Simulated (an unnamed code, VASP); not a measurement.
# MoSe in VASP and in the unnamed code

INCAR

```
SYSTEM = MoSe
PREC = Accurate
ENCUT = 600
EDIFF = 1E-7
ISMEAR = 0
SIGMA = 0.1
LREAL = .False.
LASPH = .True.
NELM = 150
ALGO = Normal
ISIF = 3
LWAVE = .False.
LCHARG = .False.
ISPIN = 2
MAGMOM = 2.22 0
LORBIT = 11
LMAXMIX = 4
LDAU = .True.
LDAUTYPE = 2
LDAUL = 2 -1
LDAUU = 4.38 0
LDAUJ = 0 0
LDAUPRINT = 1
GGA = PE
IBRION = 2
NSW = 100
EDIFFG = -0.05
```

KPOINTS

```
regular mesh
0
Gamma
  6 6 6
  0 0 0
```

POSCAR

```
MoSe
1.0
    0.0000000000      2.7087542727      2.7087542727
    2.7087542727      0.0000000000      2.7087542727
    2.7087542727      2.7087542727      0.0000000000
Mo Se
1 1
Direct
    0.0000000000      0.0000000000      0.0000000000
    0.2500000000      0.2500000000      0.2500000000
```

Input for the unnamed code:

```yaml
crystal:
  lattice:
    - [0.0, 2.7087542727, 2.7087542727]
    - [2.7087542727, 0.0, 2.7087542727]
    - [2.7087542727, 2.7087542727, 0.0]
  atoms:
    - { symbol: Mo, position: [0.0, 0.0, 0.0], spin: 2.22 }
    - { symbol: Se, position: [0.25, 0.25, 0.25] }
basis:
  ecutwfc: 420
kpoints:
  mp_grid: { grid: [6, 6, 6] }
hamiltonian:
  xc: pbe
  hubbard: { sites: [{ species: Mo, l: d, u_eff: 4.38 }] }
scf:
  occupations: { method: gaussian, width: 0.1 }
output:
  forces: true
  stress: true
  eigenvalues: true
  populations: true
magnetization:
  spin_polarized: true
relax:
  adjacent_minimum: "off"
  f_tol: 0.05
  max_steps: 80
  cell: { stress_tol: 0.5 }
```

Alike in both runs: task relaxation of cell and atoms; functional PBE; k mesh 6 × 6 × 6; occupations gaussian, width 0.1 eV; collinear spin; Hubbard terms Mo d U = 4.38 eV.

|  | VASP | unnamed code |
| --- | --- | --- |
| version | VASP 6.6.1 | unnamed code |
| potentials or method | VASP PAW PBE potentials, release 64 (Mo_sv, Se) | scalar-relativistic, plane waves, PAW |
| plane-wave cutoff (eV) | 600 | 420 |
| valence electrons in the cell | 20 | 30 |

|  | VASP | unnamed code | unnamed code less VASP |
| --- | --- | --- | --- |
| gap on the k mesh at the Fermi level, each at its own relaxed structure (eV) | none | none | - |
| net moment per atom (μB) | 2.00 | 2.00 | 0.000 |
| size of the moment on the site where the two differ most (μB) | 3.61 | 3.19 | -0.422 |
| relaxed volume (Å³/atom) | 29.96 | 30.37 | +0.409 |
| relaxed length of the cell vector where the two differ most in proportion (Å) | 4.393 | 4.412 | +0.0199 |

Site moments also hang on the region over which each program counts them. The programs project onto different local orbitals, so the same U acts differently, and such runs can settle in different states. A gap of «none» marks a metal or a gap that the smearing closes. VASP's potentials hold 20 valence electrons a cell and the unnamed code's 30, so a difference there can come from the potentials and not from the codes. The unnamed code's warnings: filled band counts differ across k points.

Noted on VASP's run: the volume moved by over 15 %.

Cost of the runs:

|  | VASP | unnamed code |
| --- | --- | --- |
| wall time | not given | 41 s |
| run on | 1 core | 1 thread |
| processor | Intel Xeon 6975P-C (Granite Rapids) | Intel Xeon Platinum 8375C (Ice Lake) |
| launch command | `mpirun -np 1 vasp_std > vasp.out` | `dft run input.yaml --threads 1 --pin off --max-ram 2560MiB --backend cpu --events-out ev --progress --plain --runs-dir out` |

Each time is that of a single run on a shared host, so it is rough. The unnamed code's time covers its whole relaxation, of 8 steps. The unnamed code was a development build. These times show the scale of the cost.
